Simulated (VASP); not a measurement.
Tl, 2 atoms in the cell. Symmetry: P6_3/mmc, No. 194, hexagonal system. The conventional cell has a = 3.456 Å, b = 3.456 Å, c = 5.525 Å, α = 90.00°, β = 90.00°, γ = 120.00°. Tl (site symmetry -6m2) has 12 Tl at 3.41 to 3.46 Å within 4.5 Å. 

```yaml
Program: VASP 6.6.1
Task: relaxation of volume and atoms at fixed shape
Functional: LDA
Potentials_or_basis: VASP PAW LDA potentials, release 64 (Tl_d)
Cutoff: 500 eV
k_mesh: 8 × 8 × 5
Occupations: fermi-dirac, width 0.05 eV
Spin: no spin polarisation
Dipole_correction: no
Further_INCAR_settings: ALGO = Normal; EDIFF = 1e-07; IBRION = 2; EDIFFG = -0.02; NSW = 80; ISIF = 8
```

Potentials or basis: VASP PAW LDA potentials, release 64 (Tl_d).

The run is started by

```bash
$ cat potpaw_LDA.64/Tl_d/POTCAR > POTCAR
$ mpirun -np 1 vasp_std > vasp.out
```

Hardware: 1 thread of Intel(R) Xeon(R) Processor (Emerald Rapids), with other jobs on the host.

Task: How long does it take, and how much memory?

Result: It took 32 s on 1 thread of Intel(R) Xeon(R) Processor (Emerald Rapids) (shared host), peak memory 0.17 GiB. Counts: scf iterations 19, k points 30, ion steps 2.
